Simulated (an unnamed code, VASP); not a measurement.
AlGa3N4: VASP beside the unnamed code

INCAR

```
ALGO = Normal ; EDIFF = 1E-7
ENCUT = 520 ; GGA = PS
ISIF = 2 ; ISMEAR = 0
LASPH = T ; LCHARG = F
LREAL = Auto ; LWAVE = F
NBANDS = 76 ; NELM = 80
PREC = Accurate ; SIGMA = 0.05
```

Contents of KPOINTS:

```
k-points
0
Gamma
  6 6 3
```

POSCAR

```
AlGa3N4
1.0
    0.0000000000     -4.4676279353      0.0000000000
    0.0000000000      0.0000000000     -4.4676279353
    8.9352558707     -0.3721534070     -0.3721534070
Al Ga N
2 6 8
Direct
    0.9322146250      0.9322146250      0.8137500000
    0.9738646250      0.9738646250      0.3137500000
    0.4946896250      0.9946896250      0.0637500000
    0.4530396250      0.9530396250      0.5637500000
    0.9946896250      0.4946896250      0.0637500000
    0.9530396250      0.4530396250      0.5637500000
    0.4322146250      0.4322146250      0.8137500000
    0.4738646250      0.4738646250      0.3137500000
    0.2290366668      0.7390985076      0.1912654602
    0.1873866668      0.6974485076      0.6912654602
    0.7390985076      0.2290366668      0.1912654602
    0.6974485076      0.1873866668      0.6912654602
    0.1669807424      0.1669807424      0.9362345398
    0.2086307424      0.2086307424      0.4362345398
    0.6770425832      0.6770425832      0.9362345398
    0.7186925832      0.7186925832      0.4362345398
```

Input for the unnamed code:

```yaml
crystal:
  lattice:
    - [0.0, -4.4676279353, 0.0]
    - [0.0, 0.0, -4.4676279353]
    - [8.9352558707, -0.372153407, -0.372153407]
  atoms:
    - { symbol: Al, position: [0.932214625, 0.932214625, 0.81375] }
    - { symbol: Al, position: [0.973864625, 0.973864625, 0.31375] }
    - { symbol: Ga, position: [0.494689625, 0.994689625, 0.06375] }
    - { symbol: Ga, position: [0.453039625, 0.953039625, 0.56375] }
    - { symbol: Ga, position: [0.994689625, 0.494689625, 0.06375] }
    - { symbol: Ga, position: [0.953039625, 0.453039625, 0.56375] }
    - { symbol: Ga, position: [0.432214625, 0.432214625, 0.81375] }
    - { symbol: Ga, position: [0.473864625, 0.473864625, 0.31375] }
    - { symbol: "N", position: [0.2290366668, 0.7390985076, 0.1912654602] }
    - { symbol: "N", position: [0.1873866668, 0.6974485076, 0.6912654602] }
    - { symbol: "N", position: [0.7390985076, 0.2290366668, 0.1912654602] }
    - { symbol: "N", position: [0.6974485076, 0.1873866668, 0.6912654602] }
    - { symbol: "N", position: [0.1669807424, 0.1669807424, 0.9362345398] }
    - { symbol: "N", position: [0.2086307424, 0.2086307424, 0.4362345398] }
    - { symbol: "N", position: [0.6770425832, 0.6770425832, 0.9362345398] }
    - { symbol: "N", position: [0.7186925832, 0.7186925832, 0.4362345398] }
basis:
  ecutwfc: 420
kpoints:
  mp_grid: { grid: [6, 6, 3] }
hamiltonian:
  xc: pbesol
scf:
  occupations: { method: gaussian, width: 0.05 }
output:
  forces: true
  stress: true
  eigenvalues: true
```

Alike in both runs: task single point; functional PBEsol; k mesh 6 × 6 × 3; occupations gaussian, width 0.05 eV; no spin polarisation.

|  | VASP | unnamed code |
| --- | --- | --- |
| version | VASP 6.6.1 | unnamed code |
| potentials or method | VASP PAW PBE potentials, release 64 (Al, Ga_d, N) | scalar-relativistic, plane waves, PAW |
| plane-wave cutoff (eV) | 520 | 420 |
| valence electrons in the cell | 124 | 124 |

The unnamed code gave:

```
gap on the k mesh at the Fermi level (eV)                     : 1.87
least direct gap on the mesh (eV)                             : 1.87
pressure (GPa)                                                : -0.9
traceless stress, the component that is largest in VASP (GPa) : 5.05
rms of the force components (eV/Å)                            : 0.504
```

What did VASP give for the same quantities?

gap on the k mesh at the Fermi level (eV): 1.88; least direct gap on the mesh (eV): 1.88; pressure (GPa): -1.0; traceless stress, the component that is largest in VASP (GPa): 5.09; rms of the force components (eV/Å): 0.504.

VASP's potentials were made for PBE, not for PBEsol. Atom by atom the forces differ by 0.005 eV/Å (rms over components).

Cost of the runs:

|  | VASP | unnamed code |
| --- | --- | --- |
| wall time | not given | 22 s |
| run on | 1 core | 2 threads |
| processor | virtual AMD Turin | Arm Neoverse V1 |
| launch command | `mpirun -np 1 vasp_std > vasp.out` | `dft run input.yaml --threads 2 --pin off --max-ram 5120MiB --backend cpu --events-out ev --progress --plain --runs-dir out` |

Each run was timed once on a host shared with other jobs, which can slow it. A time includes anything else that the run computed. The unnamed code was a development build. These times show the scale of the cost.
